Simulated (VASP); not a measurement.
Set up this calculation in VASP 6.6.1, as the native input.

| Item | Value |
| --- | --- |
| Task | single point |
| Functional | PBE |
| Potentials or basis | VASP PAW PBE potentials, release 64 (Eu, S) |
| Cutoff | 600 eV |
| k mesh | 7 × 7 × 7 |
| Occupations | gaussian, width 0.1 eV |
| Spin | collinear spin, ferromagnetic start |
| Starting moments | [7.0, 0.0] μB |
| Dipole correction | no |
| Further INCAR settings | ALGO = Normal; EDIFF = 1e-06; NBANDS = 22 |

The structure of EuS lies in POSCAR:

```
EuS
1.0
    0.0000000000      2.9785000000      2.9785000000
    2.9785000000      0.0000000000      2.9785000000
    2.9785000000      2.9785000000      0.0000000000
Eu S
1 1
Direct
    0.0000000000      0.0000000000      0.0000000000
    0.5000000000      0.5000000000      0.5000000000
```

The input as run:

INCAR

```
SYSTEM = EuS
PREC = Accurate ; ENCUT = 600
EDIFF = 1E-6 ; ISMEAR = 0
SIGMA = 0.1 ; LREAL = .FALSE.
LASPH = .TRUE. ; NELM = 200
ALGO = Normal ; ISIF = 2
LWAVE = .FALSE. ; LCHARG = .FALSE.
ISPIN = 2 ; MAGMOM = 7 0
LORBIT = 11 ; LMAXMIX = 6
GGA = PE ; NBANDS = 22
GGA_COMPAT = .FALSE.
```

KPOINTS

```
regular mesh
0
G
  7 7 7
  0 0 0
```

Potentials or basis: VASP PAW PBE potentials, release 64 (Eu, S).

Command:

```bash
$ cat potpaw_PBE.64/Eu/POTCAR potpaw_PBE.64/S/POTCAR > POTCAR
$ mpirun -np 1 vasp_std > vasp.out
```

Results of the run:

```yaml
Pressure: -2.8 GPa
Band_gap_on_the_k_mesh: zero (filled and empty bands overlap)
Net_moment: 6.97 μB per cell
Site_moments: Eu +6.58; S -0.07 μB
Valence_electrons_inside_the_program's_atomic_spheres: Eu 14.74; S 3.75
```

Caveat: spin-orbit coupling is left out, which moves the levels of the heavy elements; a cell with one magnetic atom can't hold antiferromagnetic order, which such compounds often take; without U or exact exchange the f levels are misplaced, which can close gaps and shift moments and volumes.

Run time: 68 s on 1 thread of Intel(R) Xeon(R) Platinum 8375C CPU @ 2.90GHz (Ice Lake), with other jobs on the host, peak memory 0.27 GiB.
